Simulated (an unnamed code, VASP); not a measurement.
# Co: VASP beside the unnamed code

```
Co
1.0
     2.50540    0.00000    0.00000
    -1.25270    2.16974    0.00000
     0.00000    0.00000    4.17109
Co
2
Direct
  0.33333 0.66667 0.25000
  0.66667 0.33333 0.75000
```

Change from the starting cell: z stretched by +2 %, ions relaxed.

Alike in both runs: functional PBE; k mesh 21 × 21 × 11; occupations fermi-dirac, width 0.05 eV; collinear spin.

The unnamed code relaxed the structure, and its values are those at the end. VASP's run is a single point on that final structure, the one shown.

|  | VASP | unnamed code |
| --- | --- | --- |
| version | VASP 6.6.1 | unnamed code |
| potentials or method | VASP PAW PBE potentials, release 64 (Co) | plane-wave PAW, scalar-relativistic |
| plane-wave cutoff (eV) | 520 | 420 |
| valence electrons in the cell | 18 | 34 |

|  | VASP | unnamed code | unnamed code less VASP |
| --- | --- | --- | --- |
| pressure (GPa) | -8.5 | -7.9 | +0.61 |
| net moment per atom (μB) | 1.65 | 1.66 | +0.014 |
| size of the moment on the site where the two differ most (μB) | 1.68 | 1.74 | +0.065 |

Site moments also hang on the region over which each program counts them. VASP's potentials hold 18 valence electrons a cell and the unnamed code's 34, so a difference there can come from the potentials and not from the codes. The unnamed code's warnings: stress scf threshold loose.

Cost of the runs:

|  | VASP | unnamed code |
| --- | --- | --- |
| wall time | not given | 24 s |
| run on | 1 core | 1 thread |
| processor | AMD EPYC (Zen 3) | Intel Xeon Platinum 8375C (Ice Lake) |
| launch command | `mpirun -np 1 vasp_std > vasp.out` | `dft run input.yaml --threads 1 --pin off --max-ram 3072MiB --backend cpu --events-out ev --progress --plain --runs-dir out` |

Each time is that of a single run on a host shared with other jobs, which can slow it. The unnamed code's time covers its whole relaxation. The unnamed code was a development build.
